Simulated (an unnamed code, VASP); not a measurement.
In2Te2O in VASP and in the unnamed code

File INCAR:

```
SYSTEM = In2Te2O
PREC = Accurate
ENCUT = 600
EDIFF = 1E-7
ISMEAR = 0
SIGMA = 0.02
LREAL = .FALSE.
LASPH = .TRUE.
NELM = 60
ALGO = Normal
ISIF = 3
LWAVE = .FALSE.
LCHARG = .FALSE.
GGA = PE
IBRION = 2
NSW = 100
EDIFFG = -0.01
```

Contents of KPOINTS:

```
Automatic mesh
0
G
  6 6 4
  0 0 0
```

Contents of POSCAR:

```
In2Te2O
1.0
    4.4364485183      0.0000000000      0.0000000000
   -2.2182242591      3.8420771195      0.0000000000
    0.0000000000      0.0000000000     10.4973447109
In Te O
2 2 1
Direct
    0.0000000000      0.0000000000      0.8123172302
    0.0000000000      0.0000000000      0.1876827698
    0.3333333333      0.6666666667      0.3111277910
    0.6666666667      0.3333333333      0.6888722090
    0.0000000000      0.0000000000      0.0000000000
```

Input for the unnamed code:

```yaml
crystal:
  lattice:
    - [4.4364485183, 0.0, 0.0]
    - [-2.2182242591, 3.8420771195, 0.0]
    - [0.0, 0.0, 10.4973447109]
  atoms:
    - { symbol: In, position: [0.0, 0.0, 0.8123172302] }
    - { symbol: In, position: [0.0, 0.0, 0.1876827698] }
    - { symbol: Te, position: [0.3333333333, 0.6666666667, 0.311127791] }
    - { symbol: Te, position: [0.6666666667, 0.3333333333, 0.688872209] }
    - { symbol: O, position: [0.0, 0.0, 0.0] }
basis:
  ecutwfc: 420
kpoints:
  mp_grid: { grid: [6, 6, 4] }
hamiltonian:
  xc: pbe
scf:
  occupations: { method: gaussian, width: 0.02 }
output:
  forces: true
  stress: true
  eigenvalues: true
relax:
  adjacent_minimum: "off"
  f_tol: 0.01
  max_steps: 80
  cell: { stress_tol: 0.05 }
```

Alike in both runs: task relaxation of cell and atoms; functional PBE; k mesh 6 × 6 × 4; occupations gaussian, width 0.02 eV; no spin polarisation.

|  | VASP | unnamed code |
| --- | --- | --- |
| version | VASP 6.6.1 | unnamed code |
| potentials or method | VASP PAW PBE potentials, release 64 (In_d, Te, O) | scalar-relativistic, plane waves, PAW |
| plane-wave cutoff (eV) | 600 | 420 |
| valence electrons in the cell | 44 | 64 |

|  | VASP | unnamed code | unnamed code less VASP |
| --- | --- | --- | --- |
| gap on the k mesh at the Fermi level, each at its own relaxed structure (eV) | 1.06 | 1.09 | +0.027 |
| relaxed volume (Å³/atom) | 35.81 | 35.79 | -0.028 |
| relaxed length of the cell vector where the two differ most in proportion (Å) | 10.509 | 10.497 | -0.0115 |

VASP's potentials hold 44 valence electrons a cell and the unnamed code's 64, so a difference there can come from the potentials and not from the codes.

Neither program's run includes spin-orbit coupling.

How long it took:

|  | VASP | unnamed code |
| --- | --- | --- |
| wall time | not given | 43 s |
| run on | 1 core | 1 thread |
| processor | Intel Xeon Platinum 8259CL (Skylake/Cascade Lake) | Intel Xeon at 2.5 GHz (Skylake/Cascade Lake) |
| launch command | `mpirun -np 1 vasp_std > vasp.out` | `dft run input.yaml --threads 1 --pin off --max-ram 2560MiB --backend cpu --events-out ev --progress --plain --runs-dir out` |

Each time is that of a single run on a shared host, so it is rough. The unnamed code's time covers its whole relaxation, of 2 steps. The unnamed code was a development build. These times show the scale of the cost.
